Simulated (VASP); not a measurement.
Input of a VASP 6.6.1 run:

INCAR

```
  PREC = Accurate
  ENCUT = 600
  EDIFF = 1E-6
  ISMEAR = 0
  SIGMA = 0.1
  LREAL = False
  LASPH = True
  NELM = 200
  ALGO = Normal
  ISIF = 2
  LWAVE = False
  LCHARG = False
  ISPIN = 2
  MAGMOM = 2.75 0.38
  LORBIT = 11
  LMAXMIX = 4
  GGA = PS
  NBANDS = 18
  GGA_COMPAT = False
```

KPOINTS

```
Automatic mesh
0
Gamma
  12 12 12
  0.5 0.5 0.5
```

POSCAR

```
CoO
1.0
    1.5054695445      0.8691832468      2.4399269062
   -1.5054695445      0.8691832468      2.4399269062
    0.0000000000     -1.7383664936      2.4399269062
Co O
1 1
Direct
    0.0000000000      0.0000000000      0.0000000000
    0.5000000000      0.5000000000      0.5000000000
```

Potentials or basis: VASP PAW PBE potentials, release 64 (Co, O).

Launch:

```bash
$ cat potpaw_PBE.64/Co/POTCAR potpaw_PBE.64/O/POTCAR > POTCAR
$ mpirun -np 1 vasp_std > vasp.out
```

Q: Predict the pressure.

A: -9.8 GPa.

Q: Estimate the site moments.

A: Co +2.56; O +0.32 μB.

Q: Estimate the net moment.

A: 2.93 μB per cell.

Stress tensor (GPa, compression positive):
```
 -9.68   0.00   0.00
  0.00  -9.68   0.00
  0.00   0.00 -10.06
```

Caveat: the cell stands under tension; the PAW data sets were made with another functional, which shifts forces and pressure a little; a cell with one magnetic atom can't hold antiferromagnetic order, which such compounds often take.

Time and hardware: the PBEsol single point behind this (2 atoms in its input) needed 4.5 min (wall time) on one MPI rank of virtual AMD Turin. The host was shared with other jobs.
